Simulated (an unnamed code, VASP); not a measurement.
Given: the input of a run of VASP 6.6.1 on NiO.

File POSCAR:

```
NiO
1.0
    0.0000000000      2.0859016414      2.0859016414
    2.0859016414      0.0000000000      2.0859016414
    2.0859016414      2.0859016414      0.0000000000
Ni O
1 1
Direct
    0.0000000000      0.0000000000      0.0000000000
    0.5000000000      0.5000000000      0.5000000000
```

INCAR.step1

```
PREC = Accurate ; ENCUT = 770
ISMEAR = -1 ; SIGMA = 0.05
LREAL = F ; LASPH = T
NELM = 200 ; ISPIN = 2
MAGMOM = 1 0 ; LMAXMIX = 4
NBANDS = 23 ; GGA = PE
ALGO = Normal ; EDIFF = 1E-5
LWAVE = T ; LCHARG = F
GGA_COMPAT = F
```

INCAR.step2

```
PREC = Accurate ; ENCUT = 770
EDIFF = 1E-6 ; ISMEAR = -1
SIGMA = 0.05 ; LREAL = F
LASPH = T ; NELM = 200
ALGO = Normal ; ISIF = 2
LWAVE = F ; LCHARG = F
ISPIN = 2 ; MAGMOM = 1 0
LORBIT = 11 ; LMAXMIX = 4
METAGGA = R2SCAN ; LMIXTAU = T
IVDW = 12 ; VDW_S6 = 1.0
VDW_S8 = 0.78981345 ; VDW_A1 = 0.49484001
VDW_A2 = 5.73083694 ; NBANDS = 23
ISTART = 1 ; GGA_COMPAT = F
```

KPOINTS

```
Automatic mesh
0
Gamma
  11 11 11
```

Potentials or basis: VASP PAW PBE potentials, release 64 (Ni_sv_GW, O).

The run is started by

```bash
$ cat potpaw_PBE.64/Ni_sv_GW/POTCAR potpaw_PBE.64/O/POTCAR > POTCAR
$ cp INCAR.step1 INCAR
$ mpirun -np 1 vasp_std > vasp.out
$ cp INCAR.step2 INCAR
$ mpirun -np 1 vasp_std > vasp.out
```

Task: Translate it to the unnamed code. Potentials there: unnamed-code PAW.

Result: As run (the cutoff follows the program's own potentials):

input.yaml

```yaml
crystal:
  lattice:
    - [0.0, 2.0859016414, 2.0859016414]
    - [2.0859016414, 0.0, 2.0859016414]
    - [2.0859016414, 2.0859016414, 0.0]
  atoms:
    - { symbol: Ni, position: [0.0, 0.0, 0.0], spin: 1.0 }
    - { symbol: O, position: [0.5, 0.5, 0.5] }
hamiltonian:
  xc: r2scan
  pseudopotentials: { kind: paw }
  dispersion: d3bj
magnetization:
  spin_polarized: true
kpoints:
  mp_grid: { grid: [11, 11, 11] }
scf:
  occupations: { method: fermi_dirac, width: 0.05 }
output:
  forces: true
  stress: true
  eigenvalues: true
```

Potentials or basis: unnamed-code PAW.

Launch:

```sh
$ dft run input.yaml --threads 2 --pin off --max-ram 5120MiB --backend cpu --events-out ev --progress --plain --runs-dir out
```

Both were run:

|  | VASP | unnamed code | unnamed code less VASP |
| --- | --- | --- | --- |
| gap on the k mesh at the Fermi level (eV) | 0.84 | 0.82 | -0.025 |
| least direct gap on the mesh (eV) | 1.81 | 1.77 | -0.033 |
| pressure (GPa) | 0.6 | 1.1 | +0.49 |
| net moment per atom (μB) | 1.00 | 1.00 | 0.000 |
| size of the moment on the site where the two differ most (μB) | 1.70 | 1.67 | -0.035 |

VASP's potentials were made for PBE, not for r2SCAN. Site moments also hang on the region over which each program counts them.

Noted on the unnamed code's run: the magnetic or orbital state may not be the lowest; odd divisions of the mesh miss points on the zone boundary, where band edges often lie, so the gap on the mesh can be too wide.

Time and hardware:

- unnamed code: 5.3 s of wall time on 2 threads of an Arm Neoverse V1, started by `dft run input.yaml --threads 2 --pin off --max-ram 5120MiB --backend cpu --events-out ev --progress --plain --runs-dir out`.

Each time is that of a single run on a shared host, so it is rough. A run may also have computed things that aren't shown. The unnamed code was a development build.
